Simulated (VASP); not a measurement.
# Si4S (P6/mmm) in VASP: single point with PBE

Aim: the single point of Si4S with PBE.

Everything below comes from runs of VASP 6.6.1. Logs are shortened: lines on timing, memory, paths and dates and some standing lists are left out, and cuts for length are marked.

### 1 The cell of the first run

It takes space group P6/mmm (No. 191, hexagonal). Conventional cell: a = 4.006 Å, b = 4.006 Å, c = 5.880 Å, α = 90.00°, β = 90.00°, γ = 120.00°. Within 3.1 Å of Si (site symmetry 3m) lie 4 Si at 2.31 to 2.63 Å and 3 S at 2.83 Å. S (site symmetry 6/mmm) has 12 Si at 2.83 Å within 3.7 Å.

The cell was generated, and may not be a known phase.

### 2 Single point, PBE

Contents of INCAR:

```
SYSTEM = Si4S
  ALGO = Normal
  EDIFF = 1E-6
  ENCUT = 500
  GGA = PE
  GGA_COMPAT = .False.
  ISIF = 2
  ISMEAR = 0
  LASPH = .True.
  LCHARG = .False.
  LREAL = .False.
  LWAVE = .False.
  NBANDS = 19
  NELM = 120
  PREC = Accurate
  SIGMA = 0.1
```

Contents of KPOINTS:

```
k-points
0
Gamma
  6 6 4
  0 0 0
```

Contents of POSCAR:

```
Si4S
1.0
    4.0055181100      0.0000000000      0.0000000000
   -2.0027590500      3.4688804400      0.0000000000
    0.0000000000      0.0000000000      5.8797058400
Si S
4 1
Direct
    0.3333333300      0.6666666700      0.7236704900
    0.6666666700      0.3333333300      0.7236704900
    0.6666666700      0.3333333300      0.2763295100
    0.3333333300      0.6666666700      0.2763295100
    0.0000000000      0.0000000000      0.0000000000
```

Potentials or basis: VASP PAW PBE potentials, release 64 (Si, S).

Started as:

```sh
$ cat potpaw_PBE.64/Si/POTCAR potpaw_PBE.64/S/POTCAR > POTCAR
$ mpirun -np 1 vasp_std > vasp.out
```

OUTCAR:

```text
SYSTEM = Si4S
   EDIFF = 1E-6
   ENCUT = 500
   GGA = PE
   ISIF = 2
   ISMEAR = 0
   LASPH = .True.
   LREAL = .False.
   NELM = 120
   PREC = Accurate

 ion  position               nearest neighbor table
   1  0.333  0.667  0.724-   2 2.31   2 2.31   2 2.31   4 2.63   5 2.83   5 2.83   5 2.83
   2  0.667  0.333  0.724-   1 2.31   1 2.31   1 2.31   3 2.63   5 2.83   5 2.83   5 2.83
   3  0.667  0.333  0.276-   4 2.31   4 2.31   4 2.31   2 2.63   5 2.83   5 2.83   5 2.83
   4  0.333  0.667  0.276-   3 2.31   3 2.31   3 2.31   1 2.63   5 2.83   5 2.83   5 2.83
   5  0.000  0.000  0.000-   1 2.83   2 2.83   3 2.83   4 2.83   1 2.83   4 2.83   2 2.83   3 2.83
                             2 2.83   3 2.83   1 2.83   4 2.83

  LATTYP: Found a hexagonal cell.
 ALAT       =     4.0055181100
 C/A-ratio  =     1.4679014496

  Lattice vectors:

 A1 = (   4.0055181100,   0.0000000000,   0.0000000000)
 A2 = (  -2.0027590500,   3.4688804400,   0.0000000000)
 A3 = (   0.0000000000,   0.0000000000,   5.8797058400)

Analysis of symmetry for initial positions (statically):
=====================================================================
 Subroutine PRICEL returns:
 Original cell was already a primitive cell.

 Routine SETGRP: Setting up the symmetry group for a
 hexagonal supercell.

 Subroutine GETGRP returns: Found 24 space group operations
 (whereof 24 operations were pure point group operations)
 out of a pool of 24 trial point group operations.

The static configuration has the point symmetry D_6h.

Analysis of symmetry for dynamics (positions and initial velocities):
=====================================================================
 Subroutine PRICEL returns:
 Original cell was already a primitive cell.

 Routine SETGRP: Setting up the symmetry group for a
 hexagonal supercell.

 Subroutine GETGRP returns: Found 24 space group operations
 (whereof 24 operations were pure point group operations)
 out of a pool of 24 trial point group operations.

The dynamic configuration has the point symmetry D_6h.

 Subroutine INISYM returns: Found 24 space group operations
 (whereof 24 operations are pure point group operations),
 and found     1 'primitive' translations

----------------------------------------------------------------------------------------

                                     Primitive cell

  volume of cell :      81.6965

  direct lattice vectors                    reciprocal lattice vectors
     4.005518110  0.000000000  0.000000000     0.249655593  0.144138724  0.000000000
    -2.002759050  3.468880440  0.000000000     0.000000000  0.288277448  0.000000000
     0.000000000  0.000000000  5.879705840     0.000000000  0.000000000  0.170076536

  length of vectors
     4.005518110  4.005518109  5.879705840     0.288277448  0.288277448  0.170076536

  position of ions in fractional coordinates (direct lattice)
     0.333333330  0.666666670  0.723670490
     0.666666670  0.333333330  0.723670490
     0.666666670  0.333333330  0.276329510
     0.333333330  0.666666670  0.276329510
     0.000000000  0.000000000  0.000000000

  ion indices of the primitive-cell ions
   primitive index   ion index
                 1           1
                 2           2
                 3           3
                 4           4
                 5           5

----------------------------------------------------------------------------------------

 KPOINTS: k-points

Automatic generation of k-mesh.
 Grid dimensions read from file:
 generate k-points for:    6    6    4

 Generating k-lattice:

  Cartesian coordinates                     Fractional coordinates (reciprocal lattice)
     0.041609266  0.024023121  0.000000000     0.166666667 -0.000000000  0.000000000
     0.000000000  0.048046241  0.000000000     0.000000000  0.166666667  0.000000000
     0.000000000  0.000000000  0.042519134     0.000000000  0.000000000  0.250000000

  Length of vectors
     0.048046241  0.048046241  0.042519134

  Shift w.r.t. Gamma in fractional coordinates (k-lattice)
     0.000000000  0.000000000  0.000000000

 Subroutine IBZKPT returns following result:
 ===========================================

 Found     21 irreducible k-points:

 Following reciprocal coordinates:
            Coordinates               Weight
  0.000000  0.000000  0.000000      1.000000
  0.166667  0.000000  0.000000      6.000000
  0.333333 -0.000000  0.000000      6.000000
  0.500000  0.000000  0.000000      3.000000
  0.166667  0.166667  0.000000      6.000000
  0.333333  0.166667  0.000000     12.000000
[... 13 lines left out ...]
  0.333333  0.166667  0.500000     12.000000
  0.333333  0.333333  0.500000      2.000000
   k-points           NKPTS =     21   k-points in BZ     NKDIM =     21   number of bands    NBANDS=     19
   number of dos      NEDOS =    301   number of ions     NIONS =      5
   total plane-waves  NPLWV =  43200
   dimension x,y,z NGX =    30 NGY =   30 NGZ =   48
   dimension x,y,z NGXF=    60 NGYF=   60 NGZF=   96
   ions per type =               4   1
   NGX,Y,Z   is equivalent  to a cutoff of  12.45, 12.45, 13.57 a.u.
   NGXF,Y,Z  is equivalent  to a cutoff of  24.90, 24.90, 27.14 a.u.
 SYSTEM =  Si4S
   PREC   = accura    normal or accurate (medium, high low for compatibility)
   ISTART =      0    job   : 0-new  1-cont  2-samecut
   ICHARG =      2    charge: 1-file 2-atom 10-const
   ISPIN  =      1    spin polarized calculation?
   LNONCOLLINEAR =      F non collinear calculations
   LSORBIT =      F    spin-orbit coupling
   LASPH  =      T    aspherical Exc in radial PAW
   ENCUT  =  500.0 eV  36.75 Ry    6.06 a.u.   7.30  7.30 10.72*2*pi/ulx,y,z
   NELM   =    120;   NELMIN=  2; NELMDL= -5     # of ELM steps
   EDIFF  = 0.1E-05   stopping-criterion for ELM
   LREAL  =      F    real-space projection
   EDIFFG = 0.1E-04   stopping-criterion for IOM
   NSW    =      0    number of steps for IOM
   IBRION =     -1    ionic relax: 0-MD 1-quasi-New 2-CG
   NFREE  =      0    steps in history (QN), initial steepest desc. (CG)
   ISIF   =      2    stress and relaxation
   ISYM   =      2    0-nonsym 1-usesym 2-fastsym
   POTIM  = 0.5000    time-step for ionic-motion
   TEBEG  =    0.0;   TEEND  =   0.0 temperature during run
   PSTRESS=    0.0 pullay stress
   NELECT =      22.0000    total number of electrons
   NUPDOWN=      -1.0000    fix difference up-down
   EMIN   =  10.00;   EMAX   =-10.00  energy-range for DOS
   EFERMI =   0.00;   METHOD = LEGACY
   ISMEAR =     0;   SIGMA  =   0.10  broadening in eV -4-tet -1-fermi 0-gaus
   EFERMI_NEDOS =   21; number of points for ismear=-14 and -15
   IALGO  =     38    algorithm
   IMIX   =      4    mixing-type and parameters
     AMIX     =   0.40;   BMIX     =  1.00
     AMIX_MAG =   1.60;   BMIX_MAG =  1.00
  volume/ion in A,a.u.               =      16.34       110.26
  Fermi-wavevector in a.u.,A,eV,Ry     =   1.057177  1.997776 15.206197  1.117624
  Thomas-Fermi vector in A             =   2.192441
   LORBIT       =      0    0 simple, 1 ext, 2 COOP (PROOUT), +10 PAW based schemes
   GGA     = PE    functional components
   LHFCALC =     F    Hartree Fock is set to
   AEXX    =    0.0000 exact exchange contribution
   IVDW    =     0    specifies the selected vdW correction
   LEPSILON=     F    determine dielectric tensor
   LRPA    =     F    only Hartree local field effects (RPA)
 non-spin polarized calculation
 Gauss-broadening in eV      SIGMA  =   0.10
  energy-cutoff  :      500.00
  volume of cell :       81.70
 maximum number of plane-waves:      2100
 NGX is ok and might be reduce to    30

 number of electron      22.0000001 magnetization

 Free energy of the ion-electron system (eV)
  ---------------------------------------------------
  ext. energy  EPLUGINS =         0.00000000
  ---------------------------------------------------
  free energy    TOTEN  =       -22.91368153 eV

  energy without entropy =      -22.90232032  energy(sigma->0) =      -22.90800092

 E-fermi :   8.1944     XC(G=0): -10.5212

 val. band max:        8.1740687718   @ k =   0.0000   0.0000   0.5000
 cond. band min:       8.2093304204   @ k =   0.5000   0.0000   0.5000
 fundamental gap:      0.0352616486
 Fermi energy:         8.1944182715

 k-point     1 :       0.0000    0.0000    0.0000
  band No.  band energies     occupation
      1      -6.9150      2.00000
      2      -2.4180      2.00000
      3      -2.3379      2.00000
      4       4.4856      2.00000
      5       4.5421      2.00000
      6       4.5421      2.00000
[... 11 lines left out ...]
     18      11.4615      0.00000
     19      11.9402      0.00000

 k-point     2 :       0.1667    0.0000    0.0000
  band No.  band energies     occupation
      1      -6.6622      2.00000
      2      -2.3628      2.00000
      3      -2.0201      2.00000
      4       2.2581      2.00000
      5       3.5637      2.00000
      6       3.6208      2.00000
[... 11 lines left out ...]
     18      12.1510      0.00000
     19      13.0877      0.00000

 k-point     3 :       0.3333   -0.0000    0.0000
  band No.  band energies     occupation
      1      -5.9965      2.00000
      2      -2.5035      2.00000
      3      -1.0805      2.00000
      4       0.5499      2.00000
      5       2.5889      2.00000
      6       2.6947      2.00000
[... 11 lines left out ...]
     18      14.0452      0.00000
     19      14.8353      0.00000

 k-point     4 :       0.5000    0.0000    0.0000
  band No.  band energies     occupation
      1      -5.4845      2.00000
      2      -2.9115      2.00000
      3       0.1502      2.00000
      4       0.1552      2.00000
      5       0.8968      2.00000
      6       2.1989      2.00000
[... 341 lines left out ...]
     18      13.4396      0.00000
     19      14.4623      0.00000

 k-point    20 :       0.3333    0.1667    0.5000
  band No.  band energies     occupation
      1      -5.4682      2.00000
      2      -2.1712      2.00000
      3      -1.4988      2.00000
      4      -0.0813      2.00000
      5       0.6132      2.00000
      6       2.4391      2.00000
[... 11 lines left out ...]
     18      14.8143      0.00000
     19      15.2754      0.00000

 k-point    21 :       0.3333    0.3333    0.5000
  band No.  band energies     occupation
      1      -5.2480      2.00000
      2      -1.0333      2.00000
      3      -1.0333      2.00000
      4      -0.9284      2.00000
      5      -0.9284      2.00000
      6       1.4545      2.00000
[... 11 lines left out ...]
     18      13.2758      0.00000
     19      15.9636      0.00000

------------------------ aborting loop because EDIFF is reached ----------------------------------------

  FORCE on cell =-STRESS in cart. coord.  units (eV):
  Direction    XX          YY          ZZ          XY          YZ          ZX
  --------------------------------------------------------------------------------------
  -------------------------------------------------------------------------------------
  Total        5.0275711      5.0275711      3.2618407      0.0000000      0.0000000      0.0000000
  in kB       98.5973351     98.5973352     63.9690210      0.0000001      0.0000000      0.0000000
  external PRESSURE =      87.0545638 kB  Pullay stress =       0.0000000 kB

 VOLUME and BASIS-vectors are now :
 -----------------------------------------------------------------------------
  energy-cutoff  :      500.00
  volume of cell :       81.70
      direct lattice vectors                 reciprocal lattice vectors
     4.005518110  0.000000000  0.000000000     0.249655593  0.144138724  0.000000000
    -2.002759050  3.468880440  0.000000000     0.000000000  0.288277448  0.000000000
     0.000000000  0.000000000  5.879705840     0.000000000  0.000000000  0.170076536

 POSITION                                       TOTAL-FORCE (eV/Angst)
 -----------------------------------------------------------------------------------
     -0.00000      2.31259      4.25497        -0.000000      0.000000      0.113192
      2.00276      1.15629      4.25497         0.000000      0.000000      0.113192
      2.00276      1.15629      1.62474         0.000000      0.000000     -0.113192
     -0.00000      2.31259      1.62474        -0.000000     -0.000000     -0.113192
      0.00000      0.00000      0.00000        -0.000000      0.000000      0.000000
 -----------------------------------------------------------------------------------
    total drift:                                0.000000      0.000000     -0.000000

  FREE ENERGIE OF THE ION-ELECTRON SYSTEM (eV)
  ---------------------------------------------------
  free  energy   TOTEN  =       -22.9136815327 eV

  energy  without entropy=      -22.9023203164  energy(sigma->0) =      -22.90800092
```

Wall time 35 s (1 thread of Intel Xeon 8481C, shared host); peak memory 0.19 GiB.

Results:

| Quantity | Value |
| --- | --- |
| Free energy | -22.9137 eV |
| Pressure | 8.7 GPa |
| Largest force | 0.113 eV/Å |
| Band gap on the k mesh | zero (bands 11 and 12 overlap by 2.13 eV) |

Forces in eV/Å, atoms in the order of the input:
```
Si   0.000  0.000  0.113
Si   0.000  0.000  0.113
Si   0.000  0.000 -0.113
Si   0.000  0.000 -0.113
S    0.000  0.000  0.000
```

Stress tensor (GPa, compression positive):
```
9.86 0.00 0.00
0.00 9.86 0.00
0.00 0.00 6.40
```

Levels at points of the mesh, in eV from the Fermi level:
```csv
k point,band 8,band 9,band 10,band 11,band 12,band 13,band 14,band 15
"(0.00, 0.00, 0.00)",-3.06,-1.94,-1.29,-1.09,-1.09,2.10,2.32,2.32
"(0.50, 0.00, 0.00)",-2.52,-2.33,-2.12,-1.29,-0.10,2.34,4.11,4.22
"(0.00, 0.00, 0.50)",-2.53,-2.03,-2.03,-1.48,-0.85,-0.02,0.83,1.10
"(0.50, 0.00, 0.50)",-3.86,-2.43,-1.84,0.01,0.46,0.50,2.13,4.13
```

Caveat: the cell stands under pressure.

The gap in the log of VASP goes by the Fermi energy; the results here count the filled bands.